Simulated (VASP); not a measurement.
# AlSi8O16 (a cell with a defect) in VASP: notebook, part 2 of 2

VASP 6.6.1. Earlier steps stand in the parts before.

### Step 3. Single point, PBE

File INCAR:

```
SYSTEM = AlSi8O16
PREC = Accurate
ENCUT = 520
EDIFF = 1E-6
ISMEAR = 0
SIGMA = 0.01
LREAL = .FALSE.
LASPH = .TRUE.
NELM = 120
ALGO = Normal
ISIF = 2
LWAVE = .FALSE.
LCHARG = .TRUE.
GGA = PE
LELF = .TRUE.
LVHAR = .TRUE.
NBANDS = 84
NELECT = 128.0
GGA_COMPAT = .FALSE.
```

File KPOINTS:

```
Automatic mesh
0
Gamma
  1 1 1
  0.25 0.25 0.25
```

File POSCAR:

```
AlSi8O16
1.0
    0.0000000000      5.0813926894      7.0944098913
    5.0813926894      0.0000000000      7.0944098913
    5.0813926894      5.0813926894      0.0000000000
Si O Al
8 16 1
Direct
    0.2395421012      0.2645638158      0.4600354330
    0.7142178170      0.7679297979      0.9633671296
    0.0786386595      0.6731212842      0.1115875654
    0.5721313320      0.1634265019      0.6337632344
    0.4319353502      0.8378530888      0.3877363359
    0.9091841929      0.3471341078      0.8890735188
    0.0113036421     -0.0027562513      0.2919292819
    0.5217597287      0.5013280456      0.7747126993
    0.0816622777      0.2501411418      0.6823671317
    0.5874981933      0.7293218335      0.1901469976
    0.5344770360      0.3396526870      0.7051437406
    1.0325480101      0.8392329885      0.2074555069
    0.4189459603      0.2663392082      0.4822501550
    0.8948784947      0.7982510111      0.9632588747
    0.2036424754      0.8608780710      0.4358352486
    0.6881115291      0.3870027245      0.9159735397
   -0.0128640815      0.1930110049      0.1142995716
    0.5330672098      0.6801050122      0.5896907398
    0.3570411085      0.0682003193      0.3563159792
    0.8699672845      0.5665512311      0.8583143670
    0.2515159172      0.6574206588      0.8772928967
    0.8436013471      0.0217170854      0.5316164295
    0.1153707733      0.4700452512      0.2790999154
    0.5619049910      0.9850154034      0.8216621615
    0.0514621302     -0.1663868136      0.7012954413
```

Potentials or basis: VASP PAW PBE potentials, release 64 (Si, O, Al).

Started as:

```
> cat potpaw_PBE.64/Si/POTCAR potpaw_PBE.64/O/POTCAR potpaw_PBE.64/Al/POTCAR > POTCAR
> mpirun -np 1 vasp_std > vasp.out
```

OUTCAR:

```text
SYSTEM = AlSi8O16
   PREC = Accurate
   ENCUT = 520
   EDIFF = 1E-6
   ISMEAR = 0
   LREAL = .FALSE.
   LASPH = .TRUE.
   NELM = 120
   ISIF = 2
   GGA = PE
   NELECT = 128.0

 ion  position               nearest neighbor table
   1  0.240  0.265  0.460-  19 1.63  13 1.65   9 1.65  23 1.66   4 3.07   5 3.09   3 3.14
   2  0.714  0.768  0.963-  10 1.60  24 1.61  20 1.61  14 1.76   4 3.01   5 3.02   6 3.04  25 3.05

   3  0.079  0.673  0.112-  23 1.58  12 1.60  21 1.72  14 1.74  25 2.73   1 3.14
   4  0.572  0.163  0.634-  11 1.61  13 1.61  24 1.62  22 1.77   2 3.01   1 3.07
   5  0.432  0.838  0.388-  19 1.59  10 1.61  18 1.61  15 1.76   8 3.00   2 3.02   1 3.09  25 3.17
[... 8 lines left out ...]
  13  0.419  0.266  0.482-   4 1.61   1 1.65
  14  0.895  0.798  0.963-   3 1.74   2 1.76  25 1.86
  15  0.204  0.861  0.436-   7 1.75   5 1.76  25 1.85
  16  0.688  0.387  0.916-   8 1.61   6 1.66
  17  0.987  0.193  0.114-   7 1.59   6 1.67
  18  0.533  0.680  0.590-   5 1.61   8 1.61
  19  0.357  0.068  0.356-   5 1.59   1 1.63
  20  0.870  0.567  0.858-   2 1.61   6 1.64
  21  0.252  0.657  0.877-   3 1.72   8 1.76  25 1.92
  22  0.844  0.022  0.532-   7 1.72   4 1.77  25 1.93
  23  0.115  0.470  0.279-   3 1.58   1 1.66
  24  0.562  0.985  0.822-   2 1.61   4 1.62
  25  0.051  0.834  0.701-  15 1.85  14 1.86  21 1.92  22 1.93   3 2.73   7 2.75   2 3.05   5 3.17
                             8 3.21

  LATTYP: Found a body centered tetragonal cell.
 ALAT       =     7.1861744571
 C/A-ratio  =     1.9744608021

  Lattice vectors:

 A1 = (  -5.0813926894,   0.0000000000,   7.0944098913)
 A2 = (   5.0813926894,   0.0000000000,   7.0944098913)
 A3 = (   0.0000000000,   5.0813926894,  -7.0944098913)

Analysis of symmetry for initial positions (statically):
=====================================================================
 Subroutine PRICEL returns:
 Original cell was already a primitive cell.

 Routine SETGRP: Setting up the symmetry group for a
 body centered tetragonal supercell.

 Subroutine GETGRP returns: Found  1 space group operations
 (whereof  1 operations were pure point group operations)
 out of a pool of 16 trial point group operations.

The static configuration has the point symmetry C_1 .

Analysis of symmetry for dynamics (positions and initial velocities):
=====================================================================
 Subroutine PRICEL returns:
 Original cell was already a primitive cell.

 Routine SETGRP: Setting up the symmetry group for a
 body centered tetragonal supercell.

 Subroutine GETGRP returns: Found  1 space group operations
 (whereof  1 operations were pure point group operations)
 out of a pool of 16 trial point group operations.

The dynamic configuration has the point symmetry C_1 .

 Subroutine INISYM returns: Found  1 space group operations
 (whereof  1 operations are pure point group operations),
 and found     1 'primitive' translations

----------------------------------------------------------------------------------------

                                     Primitive cell

  volume of cell :     366.3632

  direct lattice vectors                    reciprocal lattice vectors
     0.000000000  5.081392689  7.094409891    -0.098398221  0.098398221  0.070478025
     5.081392689  0.000000000  7.094409891     0.098398221 -0.098398221  0.070478025
[... 81 lines left out ...]
 Subroutine IBZKPT returns following result:
 ===========================================

 Found      4 irreducible k-points:

 Following reciprocal coordinates:
            Coordinates               Weight
  0.250000  0.250000  0.250000      2.000000
  0.250000  0.000000  0.000000      2.000000
  0.000000  0.000000 -0.250000      2.000000
  0.000000  0.250000  0.000000      2.000000
   k-points           NKPTS =      4   k-points in BZ     NKDIM =      4   number of bands    NBANDS=     84
   number of dos      NEDOS =    301   number of ions     NIONS =     25
   total plane-waves  NPLWV = 264600
   dimension x,y,z NGX =    70 NGY =   70 NGZ =   54
   dimension x,y,z NGXF=   140 NGYF=  140 NGZF=  108
   ions per type =               8  16   1
   NGX,Y,Z   is equivalent  to a cutoff of  13.34, 13.34, 12.49 a.u.
   NGXF,Y,Z  is equivalent  to a cutoff of  26.67, 26.67, 24.98 a.u.
 SYSTEM =  AlSi8O16
   PREC   = accura    normal or accurate (medium, high low for compatibility)
   ISTART =      0    job   : 0-new  1-cont  2-samecut
   ICHARG =      2    charge: 1-file 2-atom 10-const
   ISPIN  =      1    spin polarized calculation?
   LNONCOLLINEAR =      F non collinear calculations
   LSORBIT =      F    spin-orbit coupling
   LASPH  =      T    aspherical Exc in radial PAW
   ENCUT  =  520.0 eV  38.22 Ry    6.18 a.u.  16.23 16.23 13.36*2*pi/ulx,y,z
   NELM   =    120;   NELMIN=  2; NELMDL= -5     # of ELM steps
   EDIFF  = 0.1E-05   stopping-criterion for ELM
   LREAL  =      F    real-space projection
[... 7 lines left out ...]
   TEBEG  =    0.0;   TEEND  =   0.0 temperature during run
   PSTRESS=    0.0 pullay stress
   NELECT =     128.0000    total number of electrons
   NUPDOWN=      -1.0000    fix difference up-down
   EMIN   =  10.00;   EMAX   =-10.00  energy-range for DOS
   EFERMI =   0.00;   METHOD = LEGACY
   ISMEAR =     0;   SIGMA  =   0.01  broadening in eV -4-tet -1-fermi 0-gaus
   EFERMI_NEDOS =   21; number of points for ismear=-14 and -15
   IALGO  =     38    algorithm
   IMIX   =      4    mixing-type and parameters
     AMIX     =   0.40;   BMIX     =  1.00
     AMIX_MAG =   1.60;   BMIX_MAG =  1.00
  volume/ion in A,a.u.               =      14.65        98.89
  Fermi-wavevector in a.u.,A,eV,Ry     =   1.153031  2.178912 18.088672  1.329480
  Thomas-Fermi vector in A             =   2.289678
   LORBIT       =      0    0 simple, 1 ext, 2 COOP (PROOUT), +10 PAW based schemes
   GGA     = PE    functional components
   LHFCALC =     F    Hartree Fock is set to
   AEXX    =    0.0000 exact exchange contribution
   IVDW    =     0    specifies the selected vdW correction
   LEPSILON=     F    determine dielectric tensor
   LRPA    =     F    only Hartree local field effects (RPA)
 non-spin polarized calculation
 Gauss-broadening in eV      SIGMA  =   0.01
  energy-cutoff  :      520.00
  volume of cell :      366.36
 maximum number of plane-waves:      9873
 NGX is ok and might be reduce to    70

 number of electron     128.0000001 magnetization

 Free energy of the ion-electron system (eV)
  ---------------------------------------------------
  ext. energy  EPLUGINS =         0.00000000
  ---------------------------------------------------
  free energy    TOTEN  =      -201.36797979 eV

  energy without entropy =     -201.36797979  energy(sigma->0) =     -201.36797979

 E-fermi :   0.2322     XC(G=0):  -8.2167

 val. band max:        0.1732828923   @ k =   0.2500   0.0000   0.0000
 cond. band min:       4.4148650422   @ k =   0.0000   0.2500   0.0000
 fundamental gap:      4.2415821500
 Fermi energy:         0.2322362552

 k-point     1 :       0.2500    0.2500    0.2500
  band No.  band energies     occupation
      1     -19.7429      2.00000
      2     -19.3748      2.00000
      3     -18.6345      2.00000
      4     -18.4556      2.00000
      5     -18.2708      2.00000
      6     -18.1590      2.00000
[... 305 lines left out ...]
     75       9.1122      0.00000
     76       9.2826      0.00000
 [bands above 76 left out]

------------------------ aborting loop because EDIFF is reached ----------------------------------------

  FORCE on cell =-STRESS in cart. coord.  units (eV):
  Direction    XX          YY          ZZ          XY          YZ          ZX
  --------------------------------------------------------------------------------------
  -------------------------------------------------------------------------------------
  Total      -22.5649727    -34.1980004    -26.3706247     -0.5399307     -0.8053288      3.1273499
  in kB      -98.6810143   -149.5545072   -115.3238708     -2.3612218     -3.5218593     13.6765095
  external PRESSURE =    -121.1864641 kB  Pullay stress =       0.0000000 kB

 VOLUME and BASIS-vectors are now :
 -----------------------------------------------------------------------------
  energy-cutoff  :      520.00
  volume of cell :      366.36
      direct lattice vectors                 reciprocal lattice vectors
     0.000000000  5.081392689  7.094409891    -0.098398221  0.098398221  0.070478025
     5.081392689  0.000000000  7.094409891     0.098398221 -0.098398221  0.070478025
     5.081392689  5.081392689  0.000000000     0.098398221  0.098398221 -0.070478025

 POSITION                                       TOTAL-FORCE (eV/Angst)
 -----------------------------------------------------------------------------------
      3.68197      3.55483      3.57633        -0.010886     -0.039558      0.003667
      8.79740      8.52447     10.51496        -0.006182      0.015056      0.022658
      3.98741      0.96661      5.33329         0.036315     -0.017587      0.013139
      4.05083      6.12762      5.21835         0.006854     -0.013861      0.039106
      6.22770      4.16507      9.00840        -0.007053     -0.001820     -0.008252
      6.28166      9.13765      8.91284        -0.010184      0.039261     -0.008170
[... 17 lines left out ...]
      9.18044      7.03045     10.97449        -0.000170      0.013567      0.000184
      7.79947      3.82506      6.27909        -0.003991     -0.001276     -0.000876
 -----------------------------------------------------------------------------------
    total drift:                               -0.000213      0.000468     -0.000429

  FREE ENERGIE OF THE ION-ELECTRON SYSTEM (eV)
  ---------------------------------------------------
  free  energy   TOTEN  =      -201.3679797944 eV

  energy  without entropy=     -201.3679797944  energy(sigma->0) =     -201.36797979
```

Wall time 4.3 min (1 thread of Intel Xeon (Emerald Rapids), shared host); peak memory 0.6 GiB.

Results:

```
Free energy   : -201.3680 eV
Largest force : 0.049 eV/Å
```

Forces on the atoms (eV/Å):
```
Si  -0.011 -0.040  0.004
Si  -0.006  0.015  0.023
Si   0.036 -0.018  0.013
Si   0.007 -0.014  0.039
Si  -0.007 -0.002 -0.008
Si  -0.010  0.039 -0.008
Si  -0.026  0.013 -0.022
Si   0.012 -0.001 -0.027
O   -0.005 -0.007  0.014
O    0.012 -0.012  0.007
O    0.008 -0.005  0.001
O   -0.004  0.004  0.003
O    0.002 -0.015 -0.014
O    0.001  0.005 -0.023
O    0.002  0.015  0.011
O    0.008  0.015  0.007
O   -0.006 -0.041  0.019
O    0.002 -0.010 -0.013
O    0.004 -0.004  0.000
O   -0.009 -0.001  0.009
O   -0.024  0.019  0.011
O    0.018 -0.011 -0.021
O    0.000  0.043 -0.025
O    0.000  0.014  0.000
Al  -0.004 -0.001 -0.001
```

Levels at points of the mesh, in eV from the Fermi level:
```csv
k point,band 60,band 61,band 62,band 63,band 64,band 65,band 66,band 67,band 68,band 69
"(0.25, 0.25, 0.25)",-0.58,-0.47,-0.33,-0.26,-0.11,4.21,5.87,6.60,7.47,7.53
```

Caveat: the cell carries a net charge on a neutralising background, which shifts energy and pressure; the cell is charged against a uniform background, so pressure and absolute levels hang on convention.

### Step 4. Single point, LDA

File INCAR:

```
PREC     = Accurate       # precision mode
ENCUT    = 520            # plane-wave cutoff, eV
EDIFF    = 1E-6           # SCF threshold, eV
ISMEAR   = -1             # smearing method
SIGMA    = 0.01           # smearing width, eV
LREAL    = F              # projectors in reciprocal space
LASPH    = T              # aspherical terms in the spheres
NELM     = 120            # most SCF steps
ALGO     = Normal         # electronic algorithm
ISIF     = 2              # what is computed and relaxed
LWAVE    = F              # write WAVECAR
LCHARG   = F              # write CHGCAR
GGA      = CA             # functional
NELECT   = 128.0        
NBANDS   = 84             # bands
GGA_COMPAT= F
```

KPOINTS is that of step 3.

POSCAR is that of step 3.

Potentials or basis: VASP PAW LDA potentials, release 64 (Si, O, Al).

Started as:

```
> cat potpaw_LDA.64/Si/POTCAR potpaw_LDA.64/O/POTCAR potpaw_LDA.64/Al/POTCAR > POTCAR
> mpirun -np 1 vasp_std > vasp.out
```

It took 4.9 min on 1 thread of Intel Xeon (Emerald Rapids), shared host; peak memory 0.46 GiB.

Results (log left out):

```yaml
Free_energy: -219.0589 eV
Largest_force: 0.452 eV/Å
```

Forces on the atoms (eV/Å):
```
Si  -0.077 -0.056  0.010
Si  -0.023 -0.010  0.027
Si   0.064 -0.039  0.026
Si   0.054  0.008  0.008
Si  -0.010  0.027 -0.001
Si   0.008  0.030 -0.009
Si  -0.054  0.021 -0.045
Si  -0.021 -0.047  0.011
O    0.152 -0.055  0.236
O    0.206 -0.108  0.296
O   -0.015  0.027  0.034
O   -0.038  0.025  0.054
O    0.050  0.179 -0.321
O   -0.228  0.088 -0.052
O    0.129 -0.057  0.055
O   -0.153 -0.185  0.313
O   -0.152 -0.170 -0.248
O   -0.038 -0.251 -0.373
O    0.161  0.141 -0.223
O    0.204  0.035 -0.255
O   -0.039 -0.026 -0.097
O   -0.030  0.022  0.012
O    0.015  0.170  0.222
O   -0.162  0.237  0.333
Al  -0.004 -0.003 -0.010
```

Levels at points of the mesh, in eV from the Fermi level:
```
           k point  band 60  band 61  band 62  band 63  band 64  band 65  band 66  band 67  band 68  band 69
(0.25, 0.25, 0.25)    -0.79    -0.68    -0.55    -0.47    -0.32     3.81     5.38     6.21     7.07     7.12
```

Caveat: the cell carries a net charge on a neutralising background, which shifts energy and pressure; the cell is charged against a uniform background, so pressure and absolute levels hang on convention.
